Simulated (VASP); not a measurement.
# Ge in VASP: single point with r2SCAN

Aim: the single point of Ge with r2SCAN.

All numbers are computed with VASP 6.6.1; they aren't measurements. Logs are shortened: lines on timing, memory, paths and dates and some standing lists are left out, and cuts for length are marked.

### 1 The cell of the first run

The typed cell holds 2 atoms: a = 3.881 Å, b = 3.881 Å, c = 3.882 Å, α = 97.87°, β = 97.87°, γ = 136.54°.

### 2 Single point, r2SCAN

Input file POSCAR:

```
Ge
1.0
   -2.5497959452      2.5494548918      1.4354865970
    2.5491280101     -2.5492509562      1.4383672009
    2.5506869510      2.5500857974     -1.4359306424
Ge
2
Direct
    0.2499710375      0.7499835175      0.5000143278
    0.5000289625      0.5000164825     -0.0000143278
```

Input file INCAR.step1:

```
SYSTEM = Ge
ALGO = Normal ; EDIFF = 1E-5
ENCUT = 550 ; GGA = PE
GGA_COMPAT = .FALSE. ; ISMEAR = 0
KPAR = 4 ; LASPH = .TRUE.
LCHARG = .FALSE. ; LREAL = .FALSE.
LWAVE = .TRUE. ; NBANDS = 21
NELM = 120 ; PREC = Accurate
SIGMA = 0.15
```

Input file INCAR.step2:

```
SYSTEM = Ge
ALGO = Normal ; EDIFF = 1E-6
ENCUT = 550 ; GGA_COMPAT = .FALSE.
ISIF = 2 ; ISMEAR = 0
ISTART = 1 ; KPAR = 4
LASPH = .TRUE. ; LCHARG = .FALSE.
LMIXTAU = .TRUE. ; LREAL = .FALSE.
LWAVE = .FALSE. ; METAGGA = R2SCAN
NBANDS = 21 ; NELM = 120
PREC = Accurate ; SIGMA = 0.15
```

Input file KPOINTS:

```
k-points
0
G
  14 14 14
  0 0 0
```

Potentials or basis: VASP PAW PBE potentials, release 64 (Ge_d).

Started as:

```
cat potpaw_PBE.64/Ge_d/POTCAR > POTCAR
cp INCAR.step1 INCAR
mpirun -np 4 vasp_std > vasp.out
cp INCAR.step2 INCAR
mpirun -np 4 vasp_std > vasp.out
```

OUTCAR:

```text
SYSTEM = Ge
   EDIFF = 1E-6
   ENCUT = 550
   ISIF = 2
   ISMEAR = 0
   ISTART = 1
   LASPH = .TRUE.
   LREAL = .FALSE.
   METAGGA = R2SCAN
   NELM = 120
   PREC = Accurate

 ion  position               nearest neighbor table
   1  0.250  0.750  0.500-   2 2.65   2 2.65   2 2.65   2 2.65
   2  0.500  0.500  1.000-   1 2.65   1 2.65   1 2.65   1 2.65

  LATTYP: Found a triclinic cell.
 ALAT       =     3.8814474432
 B/A-ratio  =     1.3138245103
 C/A-ratio  =     0.7404077795
 COS(alpha) =     0.0000161538
 COS(beta)  =     0.3703756950
 COS(gamma) =     0.6566959365

  Lattice vectors:

 A1 = (  -2.5491280101,   2.5492509562,  -1.4383672009)
 A2 = (   0.0008910058,   5.0995406892,  -0.0004440454)
 A3 = (   0.0006679351,  -0.0002039356,  -2.8738537979)

Analysis of symmetry for initial positions (statically):
=====================================================================
 Subroutine PRICEL returns:
 Original cell was already a primitive cell.

 Routine SETGRP: Setting up the symmetry group for a
 triclinic supercell.

 Subroutine GETGRP returns: Found  2 space group operations
 (whereof  1 operations were pure point group operations)
 out of a pool of  2 trial point group operations.

The static configuration has the point symmetry C_1 .
 The point group associated with its full space group is S_2 .

Analysis of symmetry for dynamics (positions and initial velocities):
=====================================================================
 Subroutine PRICEL returns:
 Original cell was already a primitive cell.

 Routine SETGRP: Setting up the symmetry group for a
 triclinic supercell.

 Subroutine GETGRP returns: Found  2 space group operations
 (whereof  1 operations were pure point group operations)
 out of a pool of  2 trial point group operations.

The dynamic configuration has the point symmetry C_1 .
 The point group associated with its full space group is S_2 .

 Subroutine INISYM returns: Found  2 space group operations
 (whereof  1 operations are pure point group operations),
 and found     1 'primitive' translations

----------------------------------------------------------------------------------------

                                     Primitive cell

  volume of cell :      37.3698

  direct lattice vectors                    reciprocal lattice vectors
    -2.549795945  2.549454892  1.435486597    -0.000198348  0.196126425  0.347950850
     2.549128010 -2.549250956  1.438367201     0.195919276 -0.000003928  0.348010349
     2.550686951  2.550085797 -1.435930642     0.196053435  0.196061840  0.000031653

  length of vectors
     3.880953669  3.881447443  3.882117760     0.399418837  0.399368959  0.277267372

  position of ions in fractional coordinates (direct lattice)
     0.249971038  0.749983517  0.500014328
     0.500028962  0.500016483  0.999985672

  ion indices of the primitive-cell ions
   primitive index   ion index
                 1           1
                 2           2

----------------------------------------------------------------------------------------

 KPOINTS: k-points

Automatic generation of k-mesh.
 Grid dimensions read from file:
 generate k-points for:   14   14   14

 Generating k-lattice:

  Cartesian coordinates                     Fractional coordinates (reciprocal lattice)
    -0.000014168  0.014009030  0.024853632     0.071428571 -0.000000000  0.000000000
     0.013994234 -0.000000281  0.024857882    -0.000000000  0.071428571  0.000000000
     0.014003817  0.014004417  0.000002261    -0.000000000 -0.000000000  0.071428571

  Length of vectors
     0.028529917  0.028526354  0.019804812

  Shift w.r.t. Gamma in fractional coordinates (k-lattice)
     0.000000000  0.000000000  0.000000000

 Subroutine IBZKPT returns following result:
 ===========================================

 Found   1376 irreducible k-points:

 Following reciprocal coordinates:
            Coordinates               Weight
  0.000000  0.000000  0.000000      1.000000
  0.071429 -0.000000  0.000000      2.000000
  0.142857 -0.000000  0.000000      2.000000
  0.214286 -0.000000  0.000000      2.000000
  0.285714 -0.000000  0.000000      2.000000
  0.357143 -0.000000  0.000000      2.000000
[... 16 lines left out ...]
  0.000000  0.142857  0.000000      2.000000
  0.071429  0.142857  0.000000      2.000000
 [... further k-points ...]
   k-points           NKPTS =   1376   k-points in BZ     NKDIM =   1376   number of bands    NBANDS=     21
   number of dos      NEDOS =    301   number of ions     NIONS =      2
   total plane-waves  NPLWV =  27000
   dimension x,y,z NGX =    30 NGY =   30 NGZ =   30
   dimension x,y,z NGXF=    60 NGYF=   60 NGZF=   60
   ions per type =               2
   NGX,Y,Z   is equivalent  to a cutoff of  12.85, 12.85, 12.85 a.u.
   NGXF,Y,Z  is equivalent  to a cutoff of  25.70, 25.70, 25.69 a.u.
 SYSTEM =  Ge
   PREC   = accura    normal or accurate (medium, high low for compatibility)
   ISTART =      1    job   : 0-new  1-cont  2-samecut
   ICHARG =      0    charge: 1-file 2-atom 10-const
   ISPIN  =      1    spin polarized calculation?
   LNONCOLLINEAR =      F non collinear calculations
   LSORBIT =      F    spin-orbit coupling
   LASPH  =      T    aspherical Exc in radial PAW
   ENCUT  =  550.0 eV  40.42 Ry    6.36 a.u.   7.42  7.42  7.42*2*pi/ulx,y,z
   NELM   =    120;   NELMIN=  2; NELMDL=  0     # of ELM steps
   EDIFF  = 0.1E-05   stopping-criterion for ELM
   LREAL  =      F    real-space projection
   EDIFFG = 0.1E-04   stopping-criterion for IOM
   NSW    =      0    number of steps for IOM
   IBRION =     -1    ionic relax: 0-MD 1-quasi-New 2-CG
   NFREE  =      0    steps in history (QN), initial steepest desc. (CG)
   ISIF   =      2    stress and relaxation
   ISYM   =      2    0-nonsym 1-usesym 2-fastsym
   POTIM  = 0.5000    time-step for ionic-motion
   TEBEG  =    0.0;   TEEND  =   0.0 temperature during run
   PSTRESS=    0.0 pullay stress
   NELECT =      28.0000    total number of electrons
   NUPDOWN=      -1.0000    fix difference up-down
   EMIN   =  10.00;   EMAX   =-10.00  energy-range for DOS
   EFERMI =   0.00;   METHOD = LEGACY
   ISMEAR =     0;   SIGMA  =   0.15  broadening in eV -4-tet -1-fermi 0-gaus
   EFERMI_NEDOS =   21; number of points for ismear=-14 and -15
   IALGO  =     38    algorithm
   IMIX   =      4    mixing-type and parameters
     AMIX     =   0.40;   BMIX     =  1.00
     AMIX_MAG =   1.60;   BMIX_MAG =  1.00
  volume/ion in A,a.u.               =      18.68       126.09
  Fermi-wavevector in a.u.,A,eV,Ry     =   1.486919  2.809870 30.081522  2.210929
  Thomas-Fermi vector in A             =   2.600145
   LORBIT       =      0    0 simple, 1 ext, 2 COOP (PROOUT), +10 PAW based schemes
   METAGGA = R2SCAN    functional components
   LHFCALC =     F    Hartree Fock is set to
   AEXX    =    0.0000 exact exchange contribution
   IVDW    =     0    specifies the selected vdW correction
   LEPSILON=     F    determine dielectric tensor
   LRPA    =     F    only Hartree local field effects (RPA)
 non-spin polarized calculation
 Gauss-broadening in eV      SIGMA  =   0.15
  energy-cutoff  :      550.00
  volume of cell :       37.37
 maximum number of plane-waves:      1125
 NGX is ok and might be reduce to    30

 number of electron      28.0000000 magnetization

 Free energy of the ion-electron system (eV)
  ---------------------------------------------------
  ext. energy  EPLUGINS =         0.00000000
  ---------------------------------------------------
  free energy    TOTEN  =       -27.03110366 eV

  energy without entropy =      -27.02322324  energy(sigma->0) =      -27.02716345

 E-fermi :   6.5662     XC(G=0): -12.3265

 val. band max:        6.5596600220   @ k =   0.0000  -0.0000   0.4286
 cond. band min:       6.5993480229   @ k =  -0.2143   0.4286   0.2143
 fundamental gap:      0.0396880009
 Fermi energy:         6.5661535126

 k-point     1 :       0.0000    0.0000    0.0000
  band No.  band energies     occupation
      1     -18.9055      2.00000
      2     -18.8357      2.00000
      3     -18.8210      2.00000
      4     -18.8027      2.00000
      5     -18.7163      2.00000
      6     -18.7162      2.00000
[... 13 lines left out ...]
     20      19.1242      0.00000
     21      19.6682      0.00000

 k-point     2 :       0.0714   -0.0000    0.0000
  band No.  band energies     occupation
      1     -18.9035      2.00000
      2     -18.8304      2.00000
      3     -18.8182      2.00000
      4     -18.7962      2.00000
      5     -18.7209      2.00000
      6     -18.7199      2.00000
[... 13 lines left out ...]
     20      18.8332      0.00000
     21      19.5664      0.00000

 k-point     3 :       0.1429   -0.0000    0.0000
  band No.  band energies     occupation
      1     -18.8974      2.00000
      2     -18.8165      2.00000
      3     -18.8105      2.00000
      4     -18.7806      2.00000
      5     -18.7314      2.00000
      6     -18.7232      2.00000
[... 13 lines left out ...]
     20      17.4982      0.00000
     21      18.3552      0.00000

 k-point     4 :       0.2143   -0.0000    0.0000
  band No.  band energies     occupation
      1     -18.8882      2.00000
      2     -18.8006      2.00000
      3     -18.7998      2.00000
      4     -18.7688      2.00000
      5     -18.7436      2.00000
      6     -18.7172      2.00000
[... 13 lines left out ...]
     20      16.3482      0.00000
     21      18.1799      0.00000

 k-point     5 :       0.2857   -0.0000    0.0000
  band No.  band energies     occupation
      1     -18.8778      2.00000
      2     -18.7903      2.00000
      3     -18.7903      2.00000
      4     -18.7714      2.00000
      5     -18.7525      2.00000
      6     -18.7251      2.00000
[... 13 lines left out ...]
     20      15.5531      0.00000
     21      18.7030      0.00000
[... 382 lines left out ...]
     20      18.8394      0.00000
     21      19.3903      0.00000

 k-point    22 :      -0.0714    0.0714    0.0000
  band No.  band energies     occupation
      1     -18.9028      2.00000
      2     -18.8367      2.00000
      3     -18.8183      2.00000
      4     -18.8052      2.00000
      5     -18.7177      2.00000
      6     -18.7140      2.00000
[... 13 lines left out ...]
     20      19.4089      0.00000
     21      19.4218      0.00000

 k-point    23 :       0.0000    0.1429    0.0000
  band No.  band energies     occupation
      1     -18.8974      2.00000
      2     -18.8165      2.00000
      3     -18.8105      2.00000
      4     -18.7806      2.00000
      5     -18.7313      2.00000
      6     -18.7232      2.00000
[... 13 lines left out ...]
     20      17.4996      0.00000
     21      18.3561      0.00000

 k-point    24 :       0.0714    0.1429    0.0000
  band No.  band energies     occupation
      1     -18.8924      2.00000
      2     -18.8036      2.00000
      3     -18.7977      2.00000
      4     -18.7607      2.00000
      5     -18.7419      2.00000
      6     -18.7288      2.00000
[... 13 lines left out ...]
     20      16.5140      0.00000
     21      17.5952      0.00000

 [... further k-points ...]

------------------------ aborting loop because EDIFF is reached ----------------------------------------

  FORCE on cell =-STRESS in cart. coord.  units (eV):
  Direction    XX          YY          ZZ          XY          YZ          ZX
  --------------------------------------------------------------------------------------
  -------------------------------------------------------------------------------------
  Total        0.0057847      0.0094189      0.0122396     -0.0053921      0.0000915     -0.0027172
  in kB        0.2480116      0.4038204      0.5247542     -0.2311790      0.0039211     -0.1164955
  external PRESSURE =       0.3921954 kB  Pullay stress =       0.0000000 kB

 VOLUME and BASIS-vectors are now :
 -----------------------------------------------------------------------------
  energy-cutoff  :      550.00
  volume of cell :       37.37
      direct lattice vectors                 reciprocal lattice vectors
    -2.549795945  2.549454892  1.435486597    -0.000198348  0.196126425  0.347950850
     2.549128010 -2.549250956  1.438367201     0.195919276 -0.000003928  0.348010349
     2.550686951  2.550085797 -1.435930642     0.196053435  0.196061840  0.000031653

 POSITION                                       TOTAL-FORCE (eV/Angst)
 -----------------------------------------------------------------------------------
      2.54981      0.00047      0.71960        -0.000225     -0.000009      0.000301
      2.55028      2.55018      0.00108         0.000225      0.000009     -0.000301
 -----------------------------------------------------------------------------------
    total drift:                                0.000000      0.000000      0.000000

  FREE ENERGIE OF THE ION-ELECTRON SYSTEM (eV)
  ---------------------------------------------------
  free  energy   TOTEN  =       -27.0311036580 eV

  energy  without entropy=      -27.0232232378  energy(sigma->0) =      -27.02716345
```

Run time: 9.5 min. Hardware: 4 MPI ranks of Intel Xeon 6975P-C (Granite Rapids), shared host; peak memory 0.91 GiB.

What came out:

- Free energy: -27.0311 eV
- Pressure: 0.0 GPa
- Band gap on the k mesh: zero (bands 14 and 15 overlap by 5.48 eV)

Caveat: the PAW data sets were made with another functional, which shifts forces and pressure a little.

The gap in the log of VASP goes by the Fermi energy; the results here count the filled bands.